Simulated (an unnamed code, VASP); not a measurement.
**Two plane-wave programs on Al2O3**

File INCAR:

```
SYSTEM = Al2O3
ALGO = Normal ; EDIFF = 1E-6
ENCUT = 600 ; GGA = PS
GGA_COMPAT = .False. ; ISIF = 2
ISMEAR = 0 ; LASPH = .True.
LCHARG = .False. ; LREAL = .False.
LWAVE = .False. ; NBANDS = 20
NELM = 120 ; PREC = Accurate
SIGMA = 0.05
```

The input KPOINTS:

```
k-points
0
Gamma
  9 9 9
  0 0 0
```

Contents of POSCAR:

```
Al2O3
1.0
    1.5606500000      0.9010416976      5.4271000000
   -1.5606500000      0.9010416976      5.4271000000
    0.0000000000     -1.8020833952      5.4271000000
Al O
2 3
Direct
    0.8070662345      0.8070662345      0.8070662345
    0.3067220637      0.3067220637      0.3067220637
    0.9717869623      0.9717869623      0.9717869623
    0.4178883852      0.4178883852      0.4178883852
    0.1935353343      0.1935353343      0.1935353343
```

Input for the unnamed code:

```yaml
crystal:
  lattice:
    - [1.56065, 0.9010416976, 5.4271]
    - [-1.56065, 0.9010416976, 5.4271]
    - [0.0, -1.8020833952, 5.4271]
  atoms:
    - { symbol: Al, position: [0.8070662345, 0.8070662345, 0.8070662345] }
    - { symbol: Al, position: [0.3067220637, 0.3067220637, 0.3067220637] }
    - { symbol: O, position: [0.9717869623, 0.9717869623, 0.9717869623] }
    - { symbol: O, position: [0.4178883852, 0.4178883852, 0.4178883852] }
    - { symbol: O, position: [0.1935353343, 0.1935353343, 0.1935353343] }
basis:
  ecutwfc: 520.0
kpoints:
  mp_grid: { grid: [9, 9, 9] }
hamiltonian:
  xc: pbesol
  pseudopotentials: { kind: paw, paw: { folder: soft_1 } }
scf:
  occupations: { method: gaussian, width: 0.05 }
output:
  forces: true
  stress: true
  eigenvalues: true
  write_density: true
  write_potential: true
  elf: true
  volumetric_format: npy
```

Alike in both runs: task single point; functional PBEsol; k mesh 9 × 9 × 9; occupations gaussian, width 0.05 eV; no spin polarisation.

```csv
,VASP,unnamed code
version,VASP 6.6.1,unnamed code
potentials or method,"VASP PAW PBE potentials, release 64 (Al, O), cutoff 600 eV","scalar-relativistic, plane waves, PAW"
valence electrons in the cell,24,24
```

|  | VASP | unnamed code | unnamed code less VASP |
| --- | --- | --- | --- |
| gap on the k mesh at the Fermi level (eV) | 3.64 | 3.64 | 0.000 |
| least direct gap on the mesh (eV) | 3.64 | 3.64 | 0.000 |
| pressure (GPa) | -2.1 | -2.0 | +0.08 |
| traceless stress, the component that is largest in VASP (GPa) | 20.76 | 20.60 | -0.158 |
| rms of the force components (eV/Å) | 0.320 | 0.313 | -0.0069 |

VASP's potentials were made for PBE, not for PBEsol, and the unnamed code warns of the same on its side. Atom by atom the forces differ by 0.007 eV/Å (rms over components).

Run times:

- unnamed code: 5.7 s of wall time on 1 thread of an Intel Xeon 6975P-C (Granite Rapids), started by `dft run input.yaml --threads 1 --pin off --max-ram 2048MiB --backend cpu --events-out ev --progress --plain --runs-dir out`.

Each run was timed once on a shared host, so it is rough. A run may also have computed things that aren't shown. The unnamed code was a development build.
